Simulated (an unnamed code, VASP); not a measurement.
Two plane-wave programs on MgS

Contents of INCAR:

```
SYSTEM = MgS
PREC     = Accurate       ! precision mode
ENCUT    = 600            ! plane-wave cutoff, eV
EDIFF    = 1E-6           ! SCF threshold, eV
ISMEAR   = 0              ! smearing method
SIGMA    = 0.01           ! smearing width, eV
LREAL    = .False.        ! projectors in reciprocal space
LASPH    = .True.         ! aspherical terms in the spheres
NELM     = 120            ! most SCF steps
ALGO     = Normal         ! electronic algorithm
ISIF     = 2              ! what is computed and relaxed
LWAVE    = .False.        ! write WAVECAR
LCHARG   = .True.         ! write CHGCAR
LELF     = .True.         ! ELF
LVHAR    = .True.       
NBANDS   = 11             ! bands
GGA_COMPAT= .False.
```

Contents of KPOINTS:

```
regular mesh
0
Gamma
  6 6 6
  0 0 0
```

The input POSCAR:

```
MgS
1.0
    0.0000000000      2.5908405861      2.5518083098
    2.5908405861      0.0000000000      2.5518083098
    2.5908405861      2.5908405861      0.0000000000
Mg S
1 1
Direct
    0.0000000000      0.0000000000      0.0000000000
    0.5000000000      0.5000000000      0.5000000000
```

Input for the unnamed code:

```yaml
crystal:
  lattice:
    - [0.0, 2.5908405866, 2.5518083047]
    - [2.5908405866, 0.0, 2.5518083047]
    - [2.5908405866, 2.5908405866, 0.0]
  atoms:
    - { symbol: Mg, position: [0.0, 0.0, 0.0] }
    - { symbol: S, position: [0.5, 0.5, 0.5] }
basis:
  ecutwfc: 420
kpoints:
  mp_grid: { grid: [6, 6, 6] }
  band_path:
    path:
      - [0.0, 0.0, 0.0]
      - [0.0, 0.0, 0.0]
      - [0.5, 0.5, 0.0]
      - [0.0, 0.5, 0.5]
      - [0.5, 0.5, 0.5]
      - [0.0, 0.0, 0.5]
      - [0.5, 0.5, 0.5]
      - [0.0, 0.0, 0.5]
    npoints: 1
hamiltonian:
  xc: lda
  pseudopotentials: { kind: paw, paw: { folder: soft_1 } }
scf:
  occupations: { method: fixed }
  n_extra_bands: 5
output:
  forces: true
  stress: true
  eigenvalues: true
```

Alike in both runs: task single point; functional LDA; k mesh 6 × 6 × 6; no spin polarisation.

|  | VASP | unnamed code |
| --- | --- | --- |
| version | VASP 6.6.1 | unnamed code |
| potentials or method | VASP PAW LDA potentials, release 64 (Mg, S), cutoff 600 eV | scalar-relativistic, plane waves, PAW |
| occupations | gaussian, width 0.01 eV | fixed |
| valence electrons in the cell | 8 | 16 |

```tsv
	VASP	unnamed code	unnamed code less VASP
gap on the k mesh at the Fermi level (eV)	2.54	2.54	+0.002
least direct gap on the mesh (eV)	3.69	3.68	-0.012
pressure (GPa)	-1.7	-1.1	+0.59
traceless stress, the component that is largest in VASP (GPa)	1.15	1.15	-0.004
```

LDA's correlation is that of Perdew and Zunger in VASP and of Perdew and Wang (1992) in the unnamed code. VASP's potentials hold 8 valence electrons a cell and the unnamed code's 16, so a difference there can come from the potentials and not from the codes.

Time and hardware:

- unnamed code: 0.72 s of wall time on 4 threads of an Intel Xeon Platinum 8259CL (Skylake/Cascade Lake), started by `dft run input.yaml --threads 4 --pin off --max-ram 10240MiB --backend cpu --events-out ev --progress --plain --runs-dir out`.

Each run was timed once on a host shared with other jobs, which can slow it. A time includes anything else that the run computed. The unnamed code was a development build. These times show the scale of the cost.
